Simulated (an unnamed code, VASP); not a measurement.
Ti in VASP and in the unnamed code

The input POSCAR:

```
Ti
1.0
    4.3396206209      0.0000000000      0.0000000000
   -2.1698103104      3.7582217005      0.0000000000
    0.0000000000      0.0000000000      2.7539488634
Ti
3
Direct
    0.0000000000      0.0000000000      0.0000000000
    0.3333333333      0.6666666667      0.5000000000
    0.6666666667      0.3333333333      0.5000000000
```

The input INCAR.step1:

```
PREC = Accurate
ENCUT = 520
ISMEAR = 0
SIGMA = 0.15
LREAL = F
LASPH = T
NELM = 80
NBANDS = 25
GGA = PE
ALGO = Normal
EDIFF = 1E-4
LWAVE = T
LCHARG = F
```

File INCAR.step2:

```
PREC = Accurate
ENCUT = 520
EDIFF = 1E-6
ISMEAR = 0
SIGMA = 0.15
LREAL = F
LASPH = T
NELM = 80
ALGO = Normal
ISIF = 2
LWAVE = F
LCHARG = F
METAGGA = R2SCAN
LMIXTAU = T
NBANDS = 25
ISTART = 1
```

Contents of KPOINTS:

```
Automatic mesh
0
Gamma
  12 12 16
```

Input for the unnamed code:

```yaml
crystal:
  lattice:
    - [4.3396206209, 0.0, 0.0]
    - [-2.1698103104, 3.7582217005, 0.0]
    - [0.0, 0.0, 2.7539488634]
  atoms:
    - { symbol: Ti, position: [0.0, 0.0, 0.0] }
    - { symbol: Ti, position: [0.3333333333, 0.6666666667, 0.5] }
    - { symbol: Ti, position: [0.6666666667, 0.3333333333, 0.5] }
basis:
  ecutwfc: 500
kpoints:
  mp_grid: { grid: [12, 12, 16] }
hamiltonian:
  xc: r2scan
scf:
  occupations: { method: gaussian, width: 0.15 }
output:
  forces: true
  stress: true
  eigenvalues: true
```

Change from the starting cell: strain -0.050 along x and y, -0.025 along z, atoms carried along.

Alike in both runs: task single point; functional r2SCAN; k mesh 12 × 12 × 16; occupations gaussian, width 0.15 eV; no spin polarisation.

```csv
,VASP,unnamed code
version,VASP 6.6.1,unnamed code
potentials or method,"VASP PAW PBE potentials, release 64 (Ti_sv)","scalar-relativistic, plane waves, PAW"
plane-wave cutoff (eV),520,500
valence electrons in the cell,36,36
```

|  | VASP | unnamed code | unnamed code less VASP |
| --- | --- | --- | --- |
| gap on the k mesh at the Fermi level (eV) | none | none | - |
| pressure (GPa) | 19.2 | 18.6 | -0.63 |
| traceless stress, the component that is largest in VASP (GPa) | -3.12 | -3.04 | +0.085 |

VASP's potentials were made for PBE, not for r2SCAN. A gap of «none» marks a metal or a gap that the smearing closes.

Run times:

|  | VASP | unnamed code |
| --- | --- | --- |
| wall time | not given | 3.6 s |
| run on | 1 core | 2 threads |
| processor | AMD EPYC 9R45 (Zen 5) | virtual AMD Turin (Zen 5) |
| launch command | `mpirun -np 1 vasp_std > vasp.out` | `dft run input.yaml --threads 2 --pin off --max-ram 5120MiB --backend cpu --events-out ev --progress --plain --runs-dir out` |

Each time is that of a single run on a shared host, so it is rough. A run may also have computed things that aren't shown. The unnamed code was a development build. These times show the scale of the cost.
